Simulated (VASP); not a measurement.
**AlNi: single point with PBEsol**

AlNi:

```
Al Ni
1.0
     2.02133   -2.02135    0.00000
     2.02133    2.02135    0.00000
     0.00000    0.00000    2.86941
Al Ni
1 1
Direct
  0.00000 0.93004 0.96515
  0.50000 0.50000 0.50000
```

This cell differs from its parent crystal: atom 1 (Al) moved by (-0.200, -0.100) A along [1 1 0] and z.

```
Program                : VASP 6.6.1
Task                   : single point
Functional             : PBEsol
Potentials or basis    : VASP PAW PBE potentials, release 64 (Al, Ni)
Cutoff                 : 520 eV
k mesh                 : 20 × 20 × 20
Occupations            : gaussian, width 0.15 eV
Spin                   : no spin polarisation
Dipole correction      : no
Further INCAR settings : ALGO = Fast; EDIFF = 1e-06; NBANDS = 14
```

The pressure is 3.8 GPa and the largest force is 1.472 eV/Å. The band gap on the k mesh is zero (an odd number of electrons rules out a gap without spin polarisation).

Forces in eV/Å, atoms in the order of the input:
```
Al   0.912  0.912  0.710
Ni  -0.912 -0.912 -0.710
```

Stress tensor (GPa, compression positive):
```
 3.72 -1.19  2.14
-1.19  3.71  2.14
 2.14  2.14  3.95
```

Levels at points of the mesh, in eV from the Fermi level:
```csv
k point,band 4,band 5,band 6,band 7,band 8,band 9,band 10,band 11
"(0.00, 0.00, 0.00)",-1.66,-1.60,-1.58,5.51,5.66,5.69,8.28,8.33
"(0.50, 0.00, 0.00)",-2.38,-2.31,-1.52,-0.69,8.41,10.09,10.36,10.87
"(0.00, 0.50, 0.00)",-2.32,-2.32,-1.55,-0.64,8.45,9.91,10.00,11.14
"(0.50, 0.50, 0.00)",-2.74,-2.17,-2.11,-1.06,1.52,2.58,12.56,14.77
"(0.00, 0.00, 0.50)",-2.36,-2.30,-1.52,-0.70,8.42,10.12,10.27,10.92
"(0.50, 0.00, 0.50)",-2.97,-2.04,-2.02,-1.07,1.45,2.54,12.73,14.44
"(0.00, 0.50, 0.50)",-2.70,-2.20,-2.14,-1.06,1.50,2.54,12.63,15.11
"(0.50, 0.50, 0.50)",-1.04,-1.02,1.84,1.88,2.02,3.52,4.64,4.68
```

Run time: 7 min on 1 thread of Intel(R) Xeon(R) 6975P-C (Granite Rapids), with other jobs on the host, peak memory 1.3 GiB.

Caveat: the cell differs from its parent crystal (atom 1 (Al) moved by (-0.200, -0.100) A along [1 1 0] and z); the cell stands under pressure; the PAW data sets were made with another functional, which shifts forces and pressure a little. Spin polarisation is off, so any magnetic state and its effect on volume and gap are missing.
